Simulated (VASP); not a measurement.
KYSe2, 4 atoms in the cell. It takes space group P4/mmm (No. 123, tetragonal). The conventional cell has a = 4.320 Å, b = 4.320 Å, c = 5.868 Å, α = 90.00°, β = 90.00°, γ = 90.00°. Within 3.9 Å of K (site symmetry 4/mmm) lie 6 Se at 2.93 to 3.05 Å. Se (site symmetry 4/mmm) has 2 K at 2.93 Å and 4 Y at 3.05 Å within 3.9 Å. Se (site symmetry 4/mmm) has 2 Y at 2.93 Å and 4 K at 3.05 Å within 3.9 Å. Within 3.9 Å of Y (site symmetry 4/mmm) lie 6 Se at 2.93 to 3.05 Å. 

| Quantity | Value |
| --- | --- |
| Program | VASP 6.6.1 |
| Task | single point |
| Functional | PBE |
| Potentials or basis | VASP PAW PBE potentials, release 64 (K_sv, Se, Y_sv) |
| Cutoff | 520 eV |
| k mesh | 6 × 6 × 4 |
| Occupations | fermi-dirac, width 0.02 eV |
| Spin | non-collinear spin, zero start, spin-orbit coupling |
| Starting moments | [[0.0, 0.0, 0.0], [0.0, 0.0, 0.0], [0.0, 0.0, 0.0], [0.0, 0.0, 0.0]] μB |
| Dipole correction | no |
| Further INCAR settings | ALGO = Normal; EDIFF = 1e-07; NBANDS = 46 |

Potentials or basis: VASP PAW PBE potentials, release 64 (K_sv, Se, Y_sv).

Run with:

```console
$ cat potpaw_PBE.64/K_sv/POTCAR potpaw_PBE.64/Se/POTCAR potpaw_PBE.64/Y_sv/POTCAR > POTCAR
$ mpirun -np 1 vasp_ncl > vasp.out
```

Hardware: 1 thread of Intel Xeon 8481C, on a shared host.

Q: Estimate the wall time of this run.

A: Run time: 8.1 min on 1 thread of Intel Xeon 8481C, on a shared host, peak memory 0.55 GiB. Counts: scf iterations 18, k points 30.
